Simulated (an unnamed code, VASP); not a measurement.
K in VASP and in the unnamed code

```
CELL_PARAMETERS angstrom
2.43796 -4.10832 0.00000
2.43796 4.10832 0.00000
0.00000 0.00000 7.81180
ATOMIC_POSITIONS crystal
K 0.82061 0.17939 0.25000
K 0.17939 0.82061 0.75000
```

Change from the starting cell: strain +0.0150 x Voigt [0, 1, 0, 0, 0, 0], atoms carried along.

Alike in both runs: task single point; functional LDA; k mesh 12 × 12 × 6; occupations gaussian, width 0.15 eV; no spin polarisation.

|  | VASP | unnamed code |
| --- | --- | --- |
| version | VASP 6.6.1 | unnamed code |
| potentials or method | VASP PAW LDA potentials, release 64 (K_sv) | scalar-relativistic, plane waves, PAW |
| plane-wave cutoff (eV) | 520 | 420 |
| valence electrons in the cell | 18 | 18 |

```tsv
	VASP	unnamed code	unnamed code less VASP
gap on the k mesh at the Fermi level (eV)	none	none	-
pressure (GPa)	-0.6	-0.6	+0.01
rms of the force components (eV/Å)	0.003	0.003	0.0000
```

LDA's correlation is that of Perdew and Zunger in VASP and of Perdew and Wang (1992) in the unnamed code. Atom by atom the forces differ by 0.000 eV/Å (rms over components). A gap of «none» marks a metal or a gap that the smearing closes.

Run times:

|  | VASP | unnamed code |
| --- | --- | --- |
| wall time | not given | 6.7 s |
| run on | 1 core | 1 thread |
| processor | AMD EPYC 9R45 (Zen 5) | not recorded |
| launch command | `mpirun -np 1 vasp_std > vasp.out` | `dft run input.yaml --threads 1 --pin off --max-ram 1228MiB --backend cpu --events-out ev --progress --plain --runs-dir out` |

Each run was timed once on a host shared with other jobs, which can slow it. A run may also have computed things that aren't shown. The unnamed code was a development build. These times show the scale of the cost.
